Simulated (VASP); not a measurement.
A run of VASP 6.6.1:

INCAR

```
ALGO     = Normal         # electronic algorithm
EDIFF    = 1E-6           # SCF threshold, eV
ENCUT    = 520            # plane-wave cutoff, eV
GGA      = PE             # functional
ISIF     = 2              # what is computed and relaxed
ISMEAR   = 0              # smearing method
ISPIN    = 2              # spin polarisation
LASPH    = T              # aspherical terms in the spheres
LCHARG   = T              # write CHGCAR
LELF     = T              # ELF
LMAXMIX  = 4              # l up to which the mixer works
LORBIT   = 11             # projections on sites
LREAL    = F              # projectors in reciprocal space
LVHAR    = T            
LWAVE    = F              # write WAVECAR
MAGMOM   = 0 2 0 0        # initial moments
NBANDS   = 28             # bands
NELM     = 150            # most SCF steps
PREC     = Accurate       # precision mode
SIGMA    = 0.016          # smearing width, eV
```

KPOINTS

```
k-points
0
Gamma
  11 11 11
```

File POSCAR:

```
CoPdO2
1.0
    1.4316899074      0.8265865534      5.9577715763
   -1.4316899074      0.8265865534      5.9577715763
    0.0000000000     -1.6531731068      5.9577715763
Pd Co O
1 1 2
Direct
    0.0000000000      0.0000000000      0.0000000000
    0.5000000000      0.5000000000      0.5000000000
    0.1124760000      0.1124760000      0.1124760000
    0.8875240000      0.8875240000      0.8875240000
```

Potentials or basis: VASP PAW PBE potentials, release 64 (Pd, Co, O).

The run is started by

```sh
$ cat potpaw_PBE.64/Pd/POTCAR potpaw_PBE.64/Co/POTCAR potpaw_PBE.64/O/POTCAR > POTCAR
$ mpirun -np 1 vasp_std > vasp.out
```

Hardware: 1 thread of Oxide Virtual Turin-like Processor, with other jobs on the host.

Task: Estimate the wall time of this run.

Result: Wall time 46 min on 1 thread of Oxide Virtual Turin-like Processor, on a shared host, peak memory 0.56 GiB. Counts: scf iterations 18, k points 146.
